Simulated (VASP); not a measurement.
# TaCr2Co3 in VASP: single point with PBE

Aim: the single point of TaCr2Co3 with PBE.

All numbers are computed with VASP 6.6.1; they aren't measurements. Logs are shortened: lines on timing, memory, paths and dates and some standing lists are left out, and cuts for length are marked.

## Step 1: The cell of the first run

The typed cell holds 6 atoms: a = 5.156 Å, b = 5.156 Å, c = 3.226 Å, α = 90.00°, β = 90.00°, γ = 60.00°.

## Step 2: Single point, PBE

INCAR

```
SYSTEM = TaCr2Co3
ALGO = Normal
EDIFF = 1E-7
ENCUT = 520
GGA = PE
ISIF = 2
ISMEAR = -1
LASPH = .True.
LCHARG = .True.
LELF = .True.
LREAL = .False.
LVHAR = .True.
LWAVE = .False.
NBANDS = 40
NELM = 100
PREC = Accurate
SIGMA = 0.0778
```

KPOINTS

```
k-points
0
Gamma
  8 8 10
  0 0 0
```

POSCAR

```
TaCr2Co3
1.0
    2.5781240000      4.4654400000      0.0000000000
   -2.5781240000      4.4654400000      0.0000000000
    0.0000000000      0.0000000000      3.2264980000
Ta Co Cr
1 3 2
Direct
    0.0000000000      0.0000000000      0.0000000000
    0.5000000000      0.5000000000      0.5000000000
    0.5000000000      0.0000000000      0.5000000000
    0.0000000000      0.5000000000      0.5000000000
    0.3333000000      0.3334000000      0.0000000000
    0.6666000000      0.6667000000      0.0000000000
```

Potentials or basis: VASP PAW PBE potentials, release 64 (Ta_pv, Co, Cr_pv).

Launch:

```
cat potpaw_PBE.64/Ta_pv/POTCAR potpaw_PBE.64/Co/POTCAR potpaw_PBE.64/Cr_pv/POTCAR > POTCAR
mpirun -np 1 vasp_std > vasp.out
```

OUTCAR:

```text
SYSTEM = TaCr2Co3
   EDIFF = 1E-7
   ENCUT = 520
   GGA = PE
   ISIF = 2
   ISMEAR = -1
   LASPH = .True.
   LREAL = .False.
   NELM = 100
   PREC = Accurate

 ion  position               nearest neighbor table
   1  0.000  0.000  0.000-   6 2.98   5 2.98   6 2.98   5 2.98   6 2.98   5 2.98   3 3.04   4 3.04
                             4 3.04   3 3.04   4 3.04   3 3.04   4 3.04   3 3.04   2 3.04   2 3.04
   2  0.500  0.500  0.500-   5 2.19   6 2.19   5 2.19   6 2.19   3 2.58   4 2.58   3 2.58   4 2.58
                             1 3.04   1 3.04   1 3.04   1 3.04
   3  0.500  0.000  0.500-   6 2.19   6 2.19   5 2.20   5 2.20   2 2.58   2 2.58   4 2.58   4 2.58
                             1 3.04   1 3.04   1 3.04   1 3.04
   4  0.000  0.500  0.500-   5 2.19   5 2.19   6 2.20   6 2.20   2 2.58   2 2.58   3 2.58   3 2.58
                             1 3.04   1 3.04   1 3.04   1 3.04
   5  0.333  0.333  0.000-   2 2.19   2 2.19   4 2.19   4 2.19   3 2.20   3 2.20   6 2.98   1 2.98
                             1 2.98   6 2.98   6 2.98   1 2.98
   6  0.667  0.667  0.000-   2 2.19   2 2.19   3 2.19   3 2.19   4 2.20   4 2.20   5 2.98   1 2.98
                             1 2.98   5 2.98   5 2.98   1 2.98

  LATTYP: Found a hexagonal cell.
 ALAT       =     5.1562464791
 C/A-ratio  =     0.6257454940

  Lattice vectors:

 A1 = (   2.5781240000,  -4.4654400000,   0.0000000000)
 A2 = (   2.5781240000,   4.4654400000,   0.0000000000)
 A3 = (   0.0000000000,   0.0000000000,   3.2264980000)

Analysis of symmetry for initial positions (statically):
=====================================================================
 Subroutine PRICEL returns:
 Original cell was already a primitive cell.

 Routine SETGRP: Setting up the symmetry group for a
 hexagonal supercell.

 Subroutine GETGRP returns: Found  4 space group operations
 (whereof  4 operations were pure point group operations)
 out of a pool of 24 trial point group operations.

The static configuration has the point symmetry C_2v.

Analysis of symmetry for dynamics (positions and initial velocities):
=====================================================================
 Subroutine PRICEL returns:
 Original cell was already a primitive cell.

 Routine SETGRP: Setting up the symmetry group for a
 hexagonal supercell.

 Subroutine GETGRP returns: Found  4 space group operations
 (whereof  4 operations were pure point group operations)
 out of a pool of 24 trial point group operations.

The dynamic configuration has the point symmetry C_2v.

[... 108 lines left out ...]
   EDIFFG = 0.1E-05   stopping-criterion for IOM
   NSW    =      0    number of steps for IOM
   IBRION =     -1    ionic relax: 0-MD 1-quasi-New 2-CG
   NFREE  =      0    steps in history (QN), initial steepest desc. (CG)
   ISIF   =      2    stress and relaxation
   ISYM   =      2    0-nonsym 1-usesym 2-fastsym
   POTIM  = 0.5000    time-step for ionic-motion
   TEBEG  =    0.0;   TEEND  =   0.0 temperature during run
   PSTRESS=    0.0 pullay stress
   NELECT =      62.0000    total number of electrons
   NUPDOWN=      -1.0000    fix difference up-down
   EMIN   =  10.00;   EMAX   =-10.00  energy-range for DOS
   EFERMI =   0.00;   METHOD = LEGACY
   ISMEAR =    -1;   SIGMA  =   0.08  broadening in eV -4-tet -1-fermi 0-gaus
   EFERMI_NEDOS =   21; number of points for ismear=-14 and -15
   IALGO  =     38    algorithm
   IMIX   =      4    mixing-type and parameters
     AMIX     =   0.40;   BMIX     =  1.00
     AMIX_MAG =   1.60;   BMIX_MAG =  1.00
  volume/ion in A,a.u.               =      12.38        83.56
  Fermi-wavevector in a.u.,A,eV,Ry     =   1.541330  2.912691 32.323328  2.375698
  Thomas-Fermi vector in A             =   2.647291
   LORBIT       =      0    0 simple, 1 ext, 2 COOP (PROOUT), +10 PAW based schemes
   GGA     = PE    functional components
   LHFCALC =     F    Hartree Fock is set to
   AEXX    =    0.0000 exact exchange contribution
   IVDW    =     0    specifies the selected vdW correction
   LEPSILON=     F    determine dielectric tensor
   LRPA    =     F    only Hartree local field effects (RPA)
 non-spin polarized calculation
  energy-cutoff  :      520.00
  volume of cell :       74.29
 maximum number of plane-waves:      2040
 NGX is ok and might be reduce to    40
   NGX = 19   NGY = 19   NGZ = 11

 number of electron      61.9999986 magnetization

 Free energy of the ion-electron system (eV)
  ---------------------------------------------------
  ext. energy  EPLUGINS =         0.00000000
  ---------------------------------------------------
  free energy    TOTEN  =       -48.53470441 eV

  energy without entropy =      -48.33056862  energy(sigma->0) =      -48.43263651

 E-fermi :   9.7903     XC(G=0): -13.1698

 val. band max:        9.7900391848   @ k =   0.5000   0.1250   0.0000
 cond. band min:       9.7996390825   @ k =  -0.2500   0.2500   0.3000
 fundamental gap:      0.0095998977
 Fermi energy:         9.7902801419

 k-point     1 :       0.0000    0.0000    0.0000
  band No.  band energies     occupation
      1     -33.7958      2.00000
      2     -33.7761      2.00000
      3     -33.6665      2.00000
      4     -33.6664      2.00000
      5     -33.5825      2.00000
      6     -33.5825      2.00000
[... 1021 lines left out ...]
     39      11.7153      0.00000
     40      12.0708      0.00000

 [... further k-points ...]

------------------------ aborting loop because EDIFF is reached ----------------------------------------

  FORCE on cell =-STRESS in cart. coord.  units (eV):
  Direction    XX          YY          ZZ          XY          YZ          ZX
  --------------------------------------------------------------------------------------
  -------------------------------------------------------------------------------------
  Total       -0.9187286     -0.9116885     18.3467403      0.0000000      0.0000000      0.0000000
  in kB      -19.8138265    -19.6619952    395.6763016      0.0000000      0.0000000      0.0000000
  external PRESSURE =     118.7334933 kB  Pullay stress =       0.0000000 kB

 VOLUME and BASIS-vectors are now :
 -----------------------------------------------------------------------------
  energy-cutoff  :      520.00
  volume of cell :       74.29
      direct lattice vectors                 reciprocal lattice vectors
     2.578124000  4.465440000  0.000000000     0.193939469  0.111971049  0.000000000
    -2.578124000  4.465440000  0.000000000    -0.193939469  0.111971049  0.000000000
     0.000000000  0.000000000  3.226498000     0.000000000  0.000000000  0.309933556

 POSITION                                       TOTAL-FORCE (eV/Angst)
 -----------------------------------------------------------------------------------
      0.00000      0.00000      0.00000        -0.000453     -0.000000      0.000000
      0.00000      4.46544      1.61325         0.001377     -0.000000      0.000000
      1.28906      2.23272      1.61325        -0.000678      0.001186      0.000000
     -1.28906      2.23272      1.61325        -0.000678     -0.001186      0.000000
     -0.00026      2.97711      0.00000         0.000216     -0.001278      0.000000
     -0.00026      5.95377      0.00000         0.000216      0.001278      0.000000
 -----------------------------------------------------------------------------------
    total drift:                               -0.000002      0.000000     -0.000000

  FREE ENERGIE OF THE ION-ELECTRON SYSTEM (eV)
  ---------------------------------------------------
  free  energy   TOTEN  =       -48.5347044106 eV

  energy  without entropy=      -48.3305686183  energy(sigma->0) =      -48.43263651
```

stdout:

```text
POSCAR found type information on POSCAR TaCoCr
 POSCAR found :  3 types and       6 ions
 scaLAPACK will be used
 LDA part: xc-table for (Slater+PW92), standard interpolation
 POSCAR, INCAR and KPOINTS ok, starting setup
 FFT: planning ... GRIDC
 FFT: planning ... GRID_SOFT
 FFT: planning ... GRID
 WAVECAR not read
 entering main loop
```

It took 12 min on 1 thread of Oxide Virtual Turin-like, shared host; peak memory 0.41 GiB.

Results:

- Free energy: -48.5347 eV
- Pressure: 11.9 GPa
- Band gap on the k mesh: zero (bands 31 and 32 overlap by 0.54 eV)

Caveat: the stress differs along the axes, from -2 to 40 GPa; spin-orbit coupling is left out, which moves the levels of the heavy elements; the run has no spin polarisation. Spin polarisation is off, so any magnetic state and its effect on volume and gap are missing.
